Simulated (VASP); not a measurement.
# Al3Ga5As8 (P1) in VASP: single point with HSE06

Aim: the single point of Al3Ga5As8 with HSE06.

All numbers are computed with VASP 6.6.1; they aren't measurements. Logs are shortened: lines on timing, memory, paths and dates and some standing lists are left out, and cuts for length are marked.

## Step 1: The cell of the first run

The typed cell holds 96 atoms: a = 11.965 Å, b = 13.843 Å, c = 13.165 Å, α = 90.00°, β = 90.00°, γ = 90.00°.

## Step 2: Single point, HSE06

Contents of POSCAR:

```
Al3Ga5As8
1.0
   11.9648360000      0.0000000000      0.0000000000
    0.0000000000     13.8428630000      0.0000000000
    0.0000000000      0.0000000000     13.1653750000
Al Ga As
18 30 48
Direct
    0.0004370000      0.1666810000      0.0000380000
    0.5009160000      0.4162550000      0.4997960000
    0.3339000000      0.6661850000      0.5000600000
    0.1673220000      0.9161840000      0.9998910000
    0.6676110000      0.6666550000      0.5003480000
    0.5001740000      0.9161920000      0.9999250000
    0.4994900000      0.0834260000      0.2502880000
    0.3330950000      0.3339520000      0.7501070000
    0.1658440000      0.5840630000      0.2496260000
    0.9998730000      0.8344120000      0.2500080000
    0.9994980000      0.8337700000      0.7498810000
    0.6662580000      0.3333270000      0.2498670000
    0.6659820000      0.3336620000      0.7500600000
    0.4993730000      0.5841850000      0.2494240000
    0.4995110000      0.5842960000      0.7502140000
    0.8330660000      0.5836850000      0.2497390000
    0.8328940000      0.5837590000      0.7498450000
    0.6661760000      0.8342260000      0.2498320000
    0.0007590000      0.1664880000      0.5006430000
    0.3337270000      0.1668120000      0.0004700000
    0.3336520000      0.1660940000      0.5005580000
    0.1673400000      0.4162380000      0.0004440000
    0.1669340000      0.4163290000      0.5003030000
    0.0004660000      0.6662090000      0.0003830000
    0.0005990000      0.6658430000      0.5004450000
    0.6670450000      0.1662030000      0.0002030000
    0.6673820000      0.1658190000      0.5007820000
    0.5007790000      0.4161540000      0.0008590000
    0.3340690000      0.6661130000      0.0002430000
    0.1675780000      0.9163140000      0.5005770000
    0.8341380000      0.4164170000      0.0007190000
    0.8341940000      0.4158520000      0.5002880000
    0.6674660000      0.6661980000      0.0000220000
    0.5007760000      0.9166570000      0.5009400000
    0.8337910000      0.9163300000      0.0002950000
    0.8342830000      0.9165600000      0.5001460000
    0.1664330000      0.0843030000      0.2507470000
    0.1662880000      0.0841170000      0.7503560000
    0.9997930000      0.3335130000      0.2504790000
    0.9994730000      0.3343000000      0.7501990000
    0.4992560000      0.0834990000      0.7502700000
    0.3323900000      0.3337820000      0.2501620000
    0.1660140000      0.5838660000      0.7503990000
    0.8331900000      0.0842640000      0.2504130000
    0.8325650000      0.0839430000      0.7502940000
    0.3325840000      0.8343640000      0.2506570000
    0.3326120000      0.8336390000      0.7500730000
    0.6667100000      0.8346090000      0.7505330000
    0.0000520000      0.1671660000      0.1873150000
    0.9997730000      0.1674590000      0.6874910000
    0.3331280000      0.1674190000      0.1874010000
    0.3330550000      0.1672200000      0.6873410000
    0.1662650000      0.4170410000      0.1871990000
    0.1663960000      0.4172120000      0.6872010000
    0.9994480000      0.6676620000      0.1869670000
    0.9997730000      0.6671170000      0.6871130000
    0.6664290000      0.1667530000      0.1870230000
    0.6662070000      0.1668450000      0.6874430000
    0.4994650000      0.4170910000      0.1873290000
    0.4997820000      0.4176030000      0.6867620000
    0.3326660000      0.6677500000      0.1870690000
    0.3327120000      0.6671580000      0.6870690000
    0.1667890000      0.9178870000      0.1870550000
    0.1665430000      0.9176830000      0.6873690000
    0.8333900000      0.4168940000      0.1873600000
    0.8328930000      0.4169870000      0.6870460000
    0.6666040000      0.6673160000      0.1868110000
    0.6664880000      0.6679100000      0.6872390000
    0.4992950000      0.9170270000      0.1869560000
    0.4996350000      0.9169310000      0.6877300000
    0.8332060000      0.9179130000      0.1871750000
    0.8332960000      0.9178220000      0.6869090000
    0.1668330000      0.0827790000      0.4375540000
    0.1670080000      0.0830050000      0.9371460000
    0.0003770000      0.3328010000      0.4373550000
    0.0001710000      0.3333330000      0.9371710000
    0.5002080000      0.0830380000      0.4374940000
    0.4997850000      0.0831570000      0.9372260000
    0.3333590000      0.3326990000      0.4371640000
    0.3336500000      0.3332010000      0.9373370000
    0.1668820000      0.5828390000      0.4368220000
    0.1668360000      0.5827700000      0.9374970000
    0.0004080000      0.8327500000      0.4373420000
    0.9999930000      0.8328110000      0.9370460000
    0.8338000000      0.0830640000      0.4374370000
    0.8333200000      0.0828040000      0.9372170000
    0.6673310000      0.3322970000      0.4370790000
    0.6671400000      0.3328890000      0.9373900000
    0.5007140000      0.5830160000      0.4365620000
    0.5003410000      0.5825670000      0.9374330000
    0.3338750000      0.8331170000      0.4374560000
    0.3335640000      0.8324190000      0.9368410000
    0.8337780000      0.5826150000      0.4370520000
    0.8337130000      0.5826670000      0.9371800000
    0.6670460000      0.8334040000      0.4370500000
    0.6671280000      0.8329250000      0.9373640000
```

Contents of INCAR.step1:

```
ALGO = Normal
EDIFF = 1E-5
ENCUT = 520
GGA = PE
ISIF = 2
ISMEAR = -1
LASPH = True
LCHARG = False
LREAL = Auto
LWAVE = True
NBANDS = 396
NCORE = 2
NELM = 60
PREC = Accurate
SIGMA = 0.05
```

Contents of INCAR.step2:

```
ALGO = Normal
EDIFF = 1E-6
ENCUT = 520
GGA = PE
HFSCREEN = 0.2079
ISIF = 2
ISMEAR = -1
ISTART = 1
LASPH = True
LCHARG = False
LHFCALC = True
LREAL = Auto
LWAVE = False
NBANDS = 396
NELM = 60
PREC = Accurate
PRECFOCK = Fast
SIGMA = 0.05
```

Contents of KPOINTS:

```
k-points
0
Gamma
  1 1 1
```

Potentials or basis: VASP PAW PBE potentials, release 64 (Al, Ga_d, As).

Launch:

```
$ cat potpaw_PBE.64/Al/POTCAR potpaw_PBE.64/Ga_d/POTCAR potpaw_PBE.64/As/POTCAR > POTCAR
$ cp INCAR.step1 INCAR
$ mpirun -np 8 vasp_gam > vasp.out
$ cp INCAR.step2 INCAR
$ mpirun -np 8 vasp_gam > vasp.out
```

OUTCAR:

```text
EDIFF = 1E-6
   ENCUT = 520
   GGA = PE
   HFSCREEN = 0.2079
   ISIF = 2
   ISMEAR = -1
   ISTART = 1
   LASPH = True
   LHFCALC = True
   LREAL = Auto
   NELM = 60
   PREC = Accurate
   PRECFOCK = Fast

 ion  position               nearest neighbor table
   1  0.000  0.167  0.000-  74 2.45  76 2.45  86 2.46  49 2.47
   2  0.501  0.416  0.500-  87 2.45  89 2.45  79 2.46  60 2.46
   3  0.334  0.666  0.500-  89 2.45  81 2.45  91 2.45  62 2.46
   4  0.167  0.916  1.000-  92 2.45  74 2.45  84 2.45  63 2.46
   5  0.668  0.667  0.500-  93 2.45  95 2.45  89 2.46  68 2.46
   6  0.500  0.916  1.000-  96 2.45  92 2.45  78 2.45  69 2.46
[... 88 lines left out ...]
  95  0.667  0.833  0.437-  34 2.45  36 2.45   5 2.45  18 2.46
  96  0.667  0.833  0.937-  35 2.45   6 2.45  33 2.45  48 2.46

  LATTYP: Found a simple orthorhombic cell.
 ALAT       =    11.9648360000
 B/A-ratio  =     1.1003389432
 C/A-ratio  =     1.1569622016

  Lattice vectors:

 A1 = ( -11.9648360000,   0.0000000000,   0.0000000000)
 A2 = (   0.0000000000,   0.0000000000,  13.1653750000)
 A3 = (   0.0000000000,  13.8428630000,   0.0000000000)

Analysis of symmetry for initial positions (statically):
=====================================================================
 Subroutine PRICEL returns:
 Original cell was already a primitive cell.

 Routine SETGRP: Setting up the symmetry group for a
 simple orthorhombic supercell.

 Subroutine GETGRP returns: Found  1 space group operations
 (whereof  1 operations were pure point group operations)
 out of a pool of  8 trial point group operations.

The static configuration has the point symmetry C_1 .

Analysis of symmetry for dynamics (positions and initial velocities):
=====================================================================
 Subroutine PRICEL returns:
 Original cell was already a primitive cell.

 Routine SETGRP: Setting up the symmetry group for a
 simple orthorhombic supercell.

 Subroutine GETGRP returns: Found  1 space group operations
 (whereof  1 operations were pure point group operations)
 out of a pool of  8 trial point group operations.

The dynamic configuration has the point symmetry C_1 .

 Subroutine INISYM returns: Found  1 space group operations
 (whereof  1 operations are pure point group operations),
 and found     1 'primitive' translations

----------------------------------------------------------------------------------------

                                     Primitive cell

  volume of cell :    2180.5493

  direct lattice vectors                    reciprocal lattice vectors
    11.964836000  0.000000000  0.000000000     0.083578245  0.000000000  0.000000000
     0.000000000 13.842863000  0.000000000     0.000000000  0.072239392  0.000000000
     0.000000000  0.000000000 13.165375000     0.000000000  0.000000000  0.075956819

  length of vectors
    11.964836000 13.842863000 13.165375000     0.083578245  0.072239392  0.075956819
[... 231 lines left out ...]
   dimension x,y,z NGXF=   180 NGYF=  216 NGZF=  196
   ions per type =              18  30  48
   NGX,Y,Z   is equivalent  to a cutoff of  12.51, 12.97, 12.37 a.u.
   NGXF,Y,Z  is equivalent  to a cutoff of  25.01, 25.94, 24.75 a.u.
 SYSTEM =  unknown system
   PREC   = accura    normal or accurate (medium, high low for compatibility)
   ISTART =      1    job   : 0-new  1-cont  2-samecut
   ICHARG =      0    charge: 1-file 2-atom 10-const
   ISPIN  =      1    spin polarized calculation?
   LNONCOLLINEAR =      F non collinear calculations
   LSORBIT =      F    spin-orbit coupling
   LASPH  =      T    aspherical Exc in radial PAW
   ENCUT  =  520.0 eV  38.22 Ry    6.18 a.u.  22.25 25.74 24.48*2*pi/ulx,y,z
   NELM   =     60;   NELMIN=  2; NELMDL=  0     # of ELM steps
   EDIFF  = 0.1E-05   stopping-criterion for ELM
   LREAL  =      T    real-space projection
   EDIFFG = 0.1E-04   stopping-criterion for IOM
   NSW    =      0    number of steps for IOM
   IBRION =     -1    ionic relax: 0-MD 1-quasi-New 2-CG
   NFREE  =      0    steps in history (QN), initial steepest desc. (CG)
   ISIF   =      2    stress and relaxation
   ISYM   =      3    0-nonsym 1-usesym 2-fastsym
   POTIM  = 0.5000    time-step for ionic-motion
   TEBEG  =    0.0;   TEEND  =   0.0 temperature during run
   PSTRESS=    0.0 pullay stress
   NELECT =     684.0000    total number of electrons
   NUPDOWN=      -1.0000    fix difference up-down
   EMIN   =  10.00;   EMAX   =-10.00  energy-range for DOS
   EFERMI =   0.00;   METHOD = LEGACY
   ISMEAR =    -1;   SIGMA  =   0.05  broadening in eV -4-tet -1-fermi 0-gaus
   EFERMI_NEDOS =   21; number of points for ismear=-14 and -15
   IALGO  =     38    algorithm
   IMIX   =      1    mixing-type and parameters
     AMIX     =   0.40;   BMIX     =  1.00
     AMIX_MAG =   1.60;   BMIX_MAG =  1.00
  volume/ion in A,a.u.               =      22.71       153.28
  Fermi-wavevector in a.u.,A,eV,Ry     =   1.112342  2.102021 16.834545  1.237304
  Thomas-Fermi vector in A             =   2.248915
   LORBIT       =      0    0 simple, 1 ext, 2 COOP (PROOUT), +10 PAW based schemes
   GGA     = PE    functional components
   LHFCALC =     T    Hartree Fock is set to
   PRECFOCK=fast      Normal, Fast or Accurate (Low or Medium for compatibility)
   ENCUT4O =  -1.0   cutoff for four orbital integrals eV
   NKREDX  =     1    reduce k-point grid by
   NKREDY  =     1    reduce k-point grid by
   NKREDZ  =     1    reduce k-point grid by
   AEXX    =    0.2500 exact exchange contribution
   HFSCREEN=    0.2079 screening length (either q_TF or 0.3 A-1)
   HFSCREENC=   0.2079 screening length for correlation (either q_TF or 0.3 A-1)
   ENCUTFOCK=  -1.0 apply spherical cutoff to Coloumb kernel
   IVDW    =     0    specifies the selected vdW correction
   LEPSILON=     F    determine dielectric tensor
   LRPA    =     F    only Hartree local field effects (RPA)
 non-spin polarized calculation
  energy-cutoff  :      520.00
  volume of cell :     2180.55
 maximum number of plane-waves:     29346
 NGX is ok and might be reduce to    90

 number of electron     684.0000264 magnetization

 Free energy of the ion-electron system (eV)
  ---------------------------------------------------
  ext. energy  EPLUGINS =         0.00000000
  ---------------------------------------------------
  free energy    TOTEN  =      -488.45949969 eV

  energy without entropy =     -488.45949958  energy(sigma->0) =     -488.45949964

 E-fermi :   4.4582     XC(G=0):  -7.7863

 val. band max:        3.5717969207   @ k =   0.0000   0.0000   0.0000
 cond. band min:       5.3268182446   @ k =   0.0000   0.0000   0.0000
 fundamental gap:      1.7550213239
 Fermi energy:         4.4582341239

 k-point     1 :       0.0000    0.0000    0.0000
  band No.  band energies     occupation
      1     -13.8319      2.00000
      2     -13.8305      2.00000
      3     -13.8282      2.00000
      4     -13.8225      2.00000
      5     -13.8204      2.00000
      6     -13.8189      2.00000
[... 346 lines left out ...]
    353       6.1957      0.00000
    354       6.2394      0.00000
 [bands above 354 left out]

------------------------ aborting loop because EDIFF is reached ----------------------------------------

  FORCE on cell =-STRESS in cart. coord.  units (eV):
  Direction    XX          YY          ZZ          XY          YZ          ZX
  --------------------------------------------------------------------------------------
  -------------------------------------------------------------------------------------
  Total       27.2304638     -1.4137503     -0.7430735     -0.7844183      0.1508393     -0.1612620
  in kB       20.0078174     -1.0387652     -0.5459797     -0.5763581      0.1108305     -0.1184886
  external PRESSURE =       6.1410242 kB  Pullay stress =       0.0000000 kB

 VOLUME and BASIS-vectors are now :
 -----------------------------------------------------------------------------
  energy-cutoff  :      520.00
  volume of cell :     2180.55
      direct lattice vectors                 reciprocal lattice vectors
    11.964836000  0.000000000  0.000000000     0.083578245  0.000000000  0.000000000
     0.000000000 13.842863000  0.000000000     0.000000000  0.072239392  0.000000000
     0.000000000  0.000000000 13.165375000     0.000000000  0.000000000  0.075956819

 POSITION                                       TOTAL-FORCE (eV/Angst)
 -----------------------------------------------------------------------------------
      0.00523      2.30734      0.00050        -0.022397     -0.002711     -0.002429
      5.99338      5.76216      6.58000        -0.049001     -0.000943     -0.012836
      3.99506      9.22191      6.58348        -0.024226      0.022334     -0.017229
      2.00198     12.68261     13.16394        -0.016935      0.013312      0.002684
      7.98786      9.22841      6.58727        -0.052768      0.034223     -0.020239
      5.98450     12.68272     13.16439        -0.038083      0.018585     -0.007438
[... 88 lines left out ...]
      7.98110     11.53670      5.75393         0.051049     -0.092250     -0.061938
      7.98208     11.53007     12.34075        -0.007597      0.038979      0.003206
 -----------------------------------------------------------------------------------
    total drift:                               -0.012557     -0.080639      0.206092

  FREE ENERGIE OF THE ION-ELECTRON SYSTEM (eV)
  ---------------------------------------------------
  free  energy   TOTEN  =      -488.4594996931 eV

  energy  without entropy=     -488.4594995843  energy(sigma->0) =     -488.45949964
```

Run time: 35 min. Hardware: 8 MPI ranks of Intel Xeon Platinum 8259CL at 2.50GHz (Skylake/Cascade Lake), shared host; peak memory 1.1 GiB.

What came out:

```yaml
Free_energy: -488.4595 eV
Pressure: 0.6 GPa
Largest_force: 0.128 eV/Å
Band_gap_on_the_k_mesh: 1.75 eV
```

Forces on the atoms (eV/Å):
```
Al  -0.022 -0.003 -0.002
Al  -0.049 -0.001 -0.013
Al  -0.024  0.022 -0.017
Al  -0.017  0.013  0.003
Al  -0.053  0.034 -0.020
Al  -0.038  0.019 -0.007
Al   0.023  0.008 -0.007
Al   0.037 -0.010 -0.005
Al   0.014 -0.034 -0.010
Al   0.012  0.002  0.008
Al   0.032  0.001 -0.008
Al   0.042 -0.013 -0.013
Al   0.016 -0.019  0.002
Al   0.026 -0.024 -0.012
Al   0.047 -0.007  0.002
Al   0.032 -0.018 -0.001
Al   0.016 -0.007  0.000
Al   0.041 -0.011  0.001
Ga  -0.043  0.013  0.007
Ga  -0.063  0.041  0.020
Ga  -0.041  0.028  0.006
Ga  -0.048  0.033  0.018
Ga  -0.020  0.027  0.012
Ga  -0.045  0.035 -0.001
Ga  -0.021  0.058  0.008
Ga  -0.025  0.042  0.013
Ga  -0.035  0.028  0.012
Ga  -0.051  0.022  0.006
Ga  -0.048  0.019  0.013
Ga  -0.051  0.039  0.002
Ga  -0.051  0.023  0.011
Ga  -0.041  0.044  0.015
Ga  -0.040  0.025  0.017
Ga  -0.042  0.042  0.008
Ga  -0.033  0.039  0.023
Ga  -0.063  0.043  0.012
Ga   0.043 -0.034  0.014
Ga   0.038 -0.023  0.003
Ga   0.005 -0.035  0.006
Ga   0.025 -0.047  0.014
Ga   0.028 -0.030  0.021
Ga   0.035 -0.038  0.017
Ga   0.009 -0.044  0.025
Ga   0.005 -0.025  0.024
Ga   0.035 -0.027  0.008
Ga   0.019 -0.039  0.017
Ga   0.010 -0.028  0.007
Ga   0.039 -0.043 -0.002
As  -0.031  0.027 -0.073
As  -0.025  0.006 -0.005
As   0.011 -0.046  0.032
As  -0.043  0.064  0.020
As  -0.008  0.098  0.024
As   0.006 -0.028  0.029
As  -0.004 -0.035  0.096
As  -0.041  0.024  0.059
As  -0.047  0.024  0.070
As  -0.013  0.075  0.016
As   0.017  0.036  0.061
As  -0.021 -0.038  0.033
As  -0.004 -0.077  0.064
As   0.029 -0.008 -0.030
As  -0.053 -0.042 -0.031
As  -0.044 -0.053  0.031
As  -0.062  0.021  0.058
As  -0.034  0.017  0.051
As  -0.022 -0.013  0.092
As  -0.028 -0.090  0.004
As   0.024  0.023 -0.001
As  -0.011  0.017 -0.026
As  -0.021 -0.111  0.062
As   0.000 -0.056  0.043
As   0.042  0.001 -0.028
As  -0.003 -0.011  0.037
As   0.032  0.000 -0.025
As   0.031 -0.054 -0.008
As   0.027 -0.006 -0.093
As   0.055 -0.080 -0.016
As   0.078  0.055  0.013
As   0.042 -0.016 -0.104
As   0.051  0.035 -0.047
As   0.040  0.008 -0.049
As   0.044 -0.026 -0.106
As   0.067  0.027 -0.059
As   0.031 -0.016 -0.034
As   0.054  0.041  0.000
As  -0.025  0.042 -0.058
As   0.038 -0.011 -0.102
As   0.023  0.028  0.021
As   0.030  0.010 -0.111
As   0.021 -0.080 -0.004
As   0.015  0.099  0.056
As  -0.009  0.032 -0.059
As   0.032 -0.003 -0.099
As   0.051 -0.092 -0.062
As  -0.008  0.039  0.003
```

Stress tensor (GPa, compression positive):
```
 2.00 -0.06 -0.01
-0.06 -0.10  0.01
-0.01  0.01 -0.05
```

Caveat: the k points lie up to 0.53 Å⁻¹ apart; the PAW data sets were made with another functional, which shifts forces and pressure a little. A k mesh can miss the band edges.
